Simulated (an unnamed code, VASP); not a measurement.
**AlRu: VASP beside the unnamed code**

```
CELL_PARAMETERS angstrom
0.00000 2.49090 2.49090
2.49090 0.00000 2.49090
2.49090 2.49090 0.00000
ATOMIC_POSITIONS crystal
Al 0.00000 0.00000 0.00000
Ru 0.50000 0.50000 0.50000
```

Change from the starting cell: species swapped into the TePb type (Fm-3m, No. 225).

Alike in both runs: functional PBE; k mesh 20 × 20 × 20; occupations gaussian, width 0.1 eV; collinear spin.

The unnamed code relaxed the structure, and its values are those at the end. VASP's run is a single point on that final structure, the one shown.

|  | VASP | unnamed code |
| --- | --- | --- |
| version | VASP 6.6.1 | unnamed code |
| potentials or method | VASP PAW PBE potentials, release 64 (Al, Ru_pv) | scalar-relativistic, plane waves, PAW |
| plane-wave cutoff (eV) | 520 | 420 |
| valence electrons in the cell | 17 | 19 |

```tsv
	VASP	unnamed code	unnamed code less VASP
gap on the k mesh at the Fermi level (eV)	none	none	-
pressure (GPa)	0.0	0.0	-0.04
net moment per atom (μB)	0.00	0.00	0.000
```

A gap of «none» marks a metal or a gap that the smearing closes. VASP's potentials hold 17 valence electrons a cell and the unnamed code's 19, so a difference there can come from the potentials and not from the codes. The unnamed code's warnings: seeded moment not kept.

Cost of the runs:

- unnamed code: 106 s of wall time on 1 thread of an Intel Xeon at 2.5 GHz (Skylake/Cascade Lake), started by `dft run input.yaml --threads 1 --pin off --max-ram 2560MiB --backend cpu --events-out ev --progress --plain --runs-dir out`.

Each run was timed once on a host shared with other jobs, which can slow it. The unnamed code's time covers its whole relaxation, of 3 steps. The unnamed code was a development build.
